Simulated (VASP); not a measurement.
# Be2Zn5CdHg4Te12 (P1) in VASP: single point with PBE

Aim: the single point of Be2Zn5CdHg4Te12 with PBE.

Program: VASP 6.6.1. These are calculated values, not measurements. Logs are shortened: lines on timing, memory, paths and dates and some standing lists are left out, and cuts for length are marked.

## Step 1: The cell of the first run

The typed cell holds 24 atoms: a = 8.837 Å, b = 8.842 Å, c = 10.942 Å, α = 90.47°, β = 89.59°, γ = 119.23°.

## Step 2: Single point, PBE

Input file INCAR:

```
PREC = Accurate
ENCUT = 520
EDIFF = 1E-6
ISMEAR = 0
SIGMA = 0.1
LREAL = Auto
LASPH = True
NELM = 100
ALGO = Normal
ISIF = 2
LWAVE = False
LCHARG = True
GGA = PE
LELF = True
LVHAR = True
ISYM = 0
NBANDS = 116
```

Input file KPOINTS:

```
Automatic mesh
0
Gamma
  2 2 2
  0.5 0.5 0.5
```

Input file POSCAR:

```
Be2Zn5CdHg4Te12
1.0
   -6.2908992160     -6.2067581162      0.0293390437
   -0.0285205435      6.2059396160      6.2975764667
   -6.3328889477      6.2780868916     -6.3412031989
Be Zn Cd Te Hg
2 5 1 12 4
Direct
    0.8330568386      0.6662248518      0.6626500928
    0.3321978048      0.6646618503      0.6571458070
    0.8328795979      0.1654078843      0.6607889017
    0.3291214608      0.1653563055      0.6607324539
    0.1675806790      0.3373763048      0.3389352835
    0.6642579447      0.8288286284      0.3468190249
    0.1645460908      0.8283642158      0.3465111834
    0.6667612573      0.3363369324      0.3382212740
    0.3288287767      0.1634495951      0.9037025816
    0.8337760927      0.1620093165      0.9037057086
    0.6734206216      0.3502702235      0.5980376413
    0.1732040731      0.3496079436      0.5848373528
    0.4924166913      0.5089619184      0.2510069577
    0.0127694384      0.5081724125      0.2508758291
    0.3318615011      0.6687852980      0.8801250015
    0.8346998407      0.6737121549      0.8867750119
    0.6591295173      0.8175127980      0.5916693807
    0.1584113720      0.8175466096      0.5915039158
    0.4918873679      0.9845472181      0.2621192144
    0.9989242997      0.9985290981      0.2713279570
    0.4971859023      0.9941699018      0.0030836433
   -0.0010254248     -0.0039058804      1.0145290781
    0.4997059282      0.5056916229      0.9913720182
    1.0003601456      0.5041093495      0.9911431725
```

Potentials or basis: VASP PAW PBE potentials, release 64 (Be, Zn, Cd, Te, Hg).

Command:

```bash
> cat potpaw_PBE.64/Be/POTCAR potpaw_PBE.64/Zn/POTCAR potpaw_PBE.64/Cd/POTCAR potpaw_PBE.64/Te/POTCAR potpaw_PBE.64/Hg/POTCAR > POTCAR
> mpirun -np 1 vasp_std > vasp.out
```

OUTCAR:

```text
PREC = Accurate
   ENCUT = 520
   EDIFF = 1E-6
   ISMEAR = 0
   LREAL = Auto
   LASPH = True
   NELM = 100
   ISIF = 2
   GGA = PE
   ISYM = 0

 ion  position               nearest neighbor table
   1  0.833  0.666  0.663-  16 2.45  11 2.54  17 2.61  18 2.63
   2  0.332  0.665  0.657-  15 2.44  12 2.55  18 2.60  17 2.62
   3  0.833  0.165  0.661-  10 2.66  11 2.72  12 2.76  17 2.79
   4  0.329  0.165  0.661-   9 2.66  12 2.73  11 2.74  18 2.78
   5  0.168  0.337  0.339-  14 2.67  13 2.68  12 2.69  20 2.71
   6  0.664  0.829  0.347-  19 2.68  13 2.68  17 2.68  20 2.71
[... 16 lines left out ...]
  23  0.500  0.506  0.991-   9 2.80  15 2.81  16 2.82  13 2.84
  24  0.000  0.504  0.991-  10 2.80  16 2.81  15 2.83  14 2.84

IMPORTANT INFORMATION: All symmetrisations will be switched off!
NOSYMM: (Re-)initialisation of all symmetry stuff for point group C_1.

----------------------------------------------------------------------------------------

                                     Primitive cell

  volume of cell :     746.0955

  direct lattice vectors                    reciprocal lattice vectors
    -6.290899216 -6.206758116  0.029339044    -0.105736944 -0.053696488  0.052436280
    -0.028520543  6.205939616  6.297576467    -0.052505507  0.053716544  0.105618548
    -6.332888948  6.278086892 -6.341203199    -0.052633491  0.053098542 -0.052564265

  length of vectors
     8.837427230  8.841604452 10.942153145     0.129665638  0.129605452  0.091393334

  position of ions in fractional coordinates (direct lattice)
     0.833056839  0.666224852  0.662650093
     0.332197805  0.664661850  0.657145807
     0.832879598  0.165407884  0.660788902
     0.329121461  0.165356305  0.660732454
     0.167580679  0.337376305  0.338935283
     0.664257945  0.828828628  0.346819025
[... 16 lines left out ...]
     0.499705928  0.505691623  0.991372018
     0.000360146  0.504109349  0.991143173

  ion indices of the primitive-cell ions
   primitive index   ion index
                 1           1
                 2           2
                 3           3
                 4           4
                 5           5
                 6           6
[... 16 lines left out ...]
                23          23
                24          24

----------------------------------------------------------------------------------------

 KPOINTS: Automatic mesh

Automatic generation of k-mesh.
 Grid dimensions read from file:
 generate k-points for:    2    2    2

 Generating k-lattice:

  Cartesian coordinates                     Fractional coordinates (reciprocal lattice)
    -0.052868472 -0.026848244  0.026218140     0.500000000 -0.000000000 -0.000000000
    -0.026252753  0.026858272  0.052809274     0.000000000  0.500000000  0.000000000
    -0.026316746  0.026549271 -0.026282133    -0.000000000 -0.000000000  0.500000000

  Length of vectors
     0.064832819  0.064802726  0.045696667

  Shift w.r.t. Gamma in fractional coordinates (k-lattice)
     0.500000000  0.500000000  0.500000000

 Subroutine IBZKPT returns following result:
 ===========================================

 Found      4 irreducible k-points:

 Following reciprocal coordinates:
            Coordinates               Weight
  0.250000  0.250000  0.250000      2.000000
 -0.250000  0.250000  0.250000      2.000000
  0.250000 -0.250000  0.250000      2.000000
 -0.250000 -0.250000  0.250000      2.000000
   k-points           NKPTS =      4   k-points in BZ     NKDIM =      4   number of bands    NBANDS=    116
   number of dos      NEDOS =    301   number of ions     NIONS =     24
   total plane-waves  NPLWV = 411600
   dimension x,y,z NGX =    70 NGY =   70 NGZ =   84
   dimension x,y,z NGXF=   140 NGYF=  140 NGZF=  168
   ions per type =               2   5   1  12   4
   NGX,Y,Z   is equivalent  to a cutoff of  13.17, 13.16, 12.76 a.u.
   NGXF,Y,Z  is equivalent  to a cutoff of  26.34, 26.32, 25.52 a.u.
 SYSTEM =  unknown system
   PREC   = accura    normal or accurate (medium, high low for compatibility)
   ISTART =      0    job   : 0-new  1-cont  2-samecut
   ICHARG =      2    charge: 1-file 2-atom 10-const
   ISPIN  =      1    spin polarized calculation?
   LNONCOLLINEAR =      F non collinear calculations
   LSORBIT =      F    spin-orbit coupling
   LASPH  =      T    aspherical Exc in radial PAW
   ENCUT  =  520.0 eV  38.22 Ry    6.18 a.u.  16.43 16.44 20.35*2*pi/ulx,y,z
   NELM   =    100;   NELMIN=  2; NELMDL= -5     # of ELM steps
   EDIFF  = 0.1E-05   stopping-criterion for ELM
   LREAL  =      T    real-space projection
   EDIFFG = 0.1E-04   stopping-criterion for IOM
   NSW    =      0    number of steps for IOM
   IBRION =     -1    ionic relax: 0-MD 1-quasi-New 2-CG
   NFREE  =      0    steps in history (QN), initial steepest desc. (CG)
   ISIF   =      2    stress and relaxation
   ISYM   =      0    0-nonsym 1-usesym 2-fastsym
   POTIM  = 0.5000    time-step for ionic-motion
   TEBEG  =    0.0;   TEEND  =   0.0 temperature during run
   PSTRESS=    0.0 pullay stress
   NELECT =     196.0000    total number of electrons
   NUPDOWN=      -1.0000    fix difference up-down
   EMIN   =  10.00;   EMAX   =-10.00  energy-range for DOS
   EFERMI =   0.00;   METHOD = LEGACY
   ISMEAR =     0;   SIGMA  =   0.10  broadening in eV -4-tet -1-fermi 0-gaus
   EFERMI_NEDOS =   21; number of points for ismear=-14 and -15
   IALGO  =     38    algorithm
   IMIX   =      4    mixing-type and parameters
     AMIX     =   0.40;   BMIX     =  1.00
     AMIX_MAG =   1.60;   BMIX_MAG =  1.00
  volume/ion in A,a.u.               =      31.09       209.79
  Fermi-wavevector in a.u.,A,eV,Ry     =   1.048485  1.981349 14.957156  1.099320
  Thomas-Fermi vector in A             =   2.183408
   LORBIT       =      0    0 simple, 1 ext, 2 COOP (PROOUT), +10 PAW based schemes
   GGA     = PE    functional components
   LHFCALC =     F    Hartree Fock is set to
   AEXX    =    0.0000 exact exchange contribution
   IVDW    =     0    specifies the selected vdW correction
   LEPSILON=     F    determine dielectric tensor
   LRPA    =     F    only Hartree local field effects (RPA)
 non-spin polarized calculation
 Gauss-broadening in eV      SIGMA  =   0.10
  energy-cutoff  :      520.00
  volume of cell :      746.10
 maximum number of plane-waves:     20106
 NGX is ok and might be reduce to    70
   NGX = 33   NGY = 33   NGZ = 41

 number of electron     196.0000008 magnetization

 Free energy of the ion-electron system (eV)
  ---------------------------------------------------
  ext. energy  EPLUGINS =         0.00000000
  ---------------------------------------------------
  free energy    TOTEN  =       -59.66667279 eV

  energy without entropy =      -59.66667279  energy(sigma->0) =      -59.66667279

 E-fermi :   3.3414     XC(G=0):  -8.6639

 val. band max:        2.8984492598   @ k =   0.2500  -0.2500   0.2500
 cond. band min:       4.2758979083   @ k =  -0.2500   0.2500   0.2500
 fundamental gap:      1.3774486485
 Fermi energy:         3.3414080254

 k-point     1 :       0.2500    0.2500    0.2500
  band No.  band energies     occupation
      1      -8.4642      2.00000
      2      -8.2573      2.00000
      3      -8.2208      2.00000
      4      -8.1857      2.00000
      5      -8.0591      2.00000
      6      -8.0039      2.00000
[... 102 lines left out ...]
    109       6.0527      0.00000
    110       6.4684      0.00000

 k-point     2 :      -0.2500    0.2500    0.2500
  band No.  band energies     occupation
      1      -8.5943      2.00000
      2      -8.3330      2.00000
      3      -8.1439      2.00000
      4      -8.0129      2.00000
      5      -7.9935      2.00000
      6      -7.9791      2.00000
[... 102 lines left out ...]
    109       5.9213      0.00000
    110       5.9557      0.00000

 k-point     3 :       0.2500   -0.2500    0.2500
  band No.  band energies     occupation
      1      -8.5959      2.00000
      2      -8.3300      2.00000
      3      -8.1129      2.00000
      4      -8.0446      2.00000
      5      -8.0236      2.00000
      6      -8.0032      2.00000
[... 102 lines left out ...]
    109       5.8536      0.00000
    110       5.9880      0.00000

 k-point     4 :      -0.2500   -0.2500    0.2500
  band No.  band energies     occupation
      1      -8.4639      2.00000
      2      -8.2604      2.00000
      3      -8.2310      2.00000
      4      -8.1626      2.00000
      5      -8.0661      2.00000
      6      -8.0123      2.00000
[... 102 lines left out ...]
    109       6.0451      0.00000
    110       6.4499      0.00000
 [bands above 110 left out]

------------------------ aborting loop because EDIFF is reached ----------------------------------------

  FORCE on cell =-STRESS in cart. coord.  units (eV):
  Direction    XX          YY          ZZ          XY          YZ          ZX
  --------------------------------------------------------------------------------------
  -------------------------------------------------------------------------------------
  Total        0.3325638      0.2954349      0.2664522     -0.0866818     -0.1426866      0.1507533
  in kB        0.7141529      0.6344216      0.5721836     -0.1861418     -0.3064075      0.3237300
  external PRESSURE =       0.6402527 kB  Pullay stress =       0.0000000 kB

 VOLUME and BASIS-vectors are now :
 -----------------------------------------------------------------------------
  energy-cutoff  :      520.00
  volume of cell :      746.10
      direct lattice vectors                 reciprocal lattice vectors
    -6.290899216 -6.206758116  0.029339044    -0.105736944 -0.053696488  0.052436280
    -0.028520543  6.205939616  6.297576467    -0.052505507  0.053716544  0.105618548
    -6.332888948  6.278086892 -6.341203199    -0.052633491  0.053098542 -0.052564265

 POSITION                                       TOTAL-FORCE (eV/Angst)
 -----------------------------------------------------------------------------------
     -9.45617      3.12414      0.01804         0.001542      0.000765      0.014217
     -6.27041      6.18860      0.02841        -0.001261      0.000485      0.006606
     -9.42898      0.00552     -3.12409         0.000273     -0.009045     -0.001306
     -6.25953      3.13155     -3.13884         0.006683     -0.000836     -0.001588
     -3.21029      3.18147     -0.01969        -0.006960      0.008781      0.013279
     -6.39878      3.19813      3.03985         0.009613     -0.000689     -0.011520
[... 16 lines left out ...]
     -9.43627      6.26066     -3.08720         0.013162     -0.011592      0.012403
     -6.29344      9.34872     -3.11036         0.014907     -0.011498      0.009477
 -----------------------------------------------------------------------------------
    total drift:                                0.001493     -0.010091      0.007433

  FREE ENERGIE OF THE ION-ELECTRON SYSTEM (eV)
  ---------------------------------------------------
  free  energy   TOTEN  =       -59.6666727878 eV

  energy  without entropy=      -59.6666727877  energy(sigma->0) =      -59.66667279
```

Wall time 14 min (1 thread of Intel Xeon Platinum 8488C (Sapphire Rapids), shared host); peak memory 0.96 GiB.

Results:

```
Free energy            : -59.6667 eV
Pressure               : 0.1 GPa
Largest force          : 0.024 eV/Å
Band gap on the k mesh : 1.38 eV (least direct gap 1.46 eV)
```

Forces on the atoms (eV/Å):
```
Be   0.002  0.001  0.014
Be  -0.001  0.000  0.007
Zn   0.000 -0.009 -0.001
Zn   0.007 -0.001 -0.002
Zn  -0.007  0.009  0.013
Zn   0.010 -0.001 -0.012
Zn   0.000 -0.011 -0.012
Cd  -0.002  0.000  0.012
Te  -0.014  0.000  0.012
Te   0.001  0.010  0.009
Te  -0.012  0.014 -0.016
Te   0.002  0.002  0.001
Te  -0.008  0.011 -0.008
Te  -0.006  0.004 -0.015
Te  -0.001 -0.004  0.002
Te   0.003  0.002 -0.013
Te   0.003 -0.002  0.001
Te   0.004 -0.004  0.001
Te  -0.006  0.003 -0.008
Te   0.001  0.003 -0.010
Hg   0.001 -0.005  0.003
Hg  -0.005  0.000  0.000
Hg   0.013 -0.012  0.012
Hg   0.015 -0.011  0.009
```

Levels at points of the mesh, in eV from the valence-band top:
| k point | band 95 | band 96 | band 97 | band 98 | band 99 | band 100 | band 101 | band 102 |
| --- | --- | --- | --- | --- | --- | --- | --- | --- |
| (0.25, 0.25, 0.25) | -0.77 | -0.70 | -0.60 | -0.39 | 1.83 | 1.97 | 2.21 | 2.27 |

Caveat: spin-orbit coupling is left out, which moves the levels of the heavy elements; a shifted mesh leaves out Γ, where band edges can lie. A k mesh can miss the band edges.
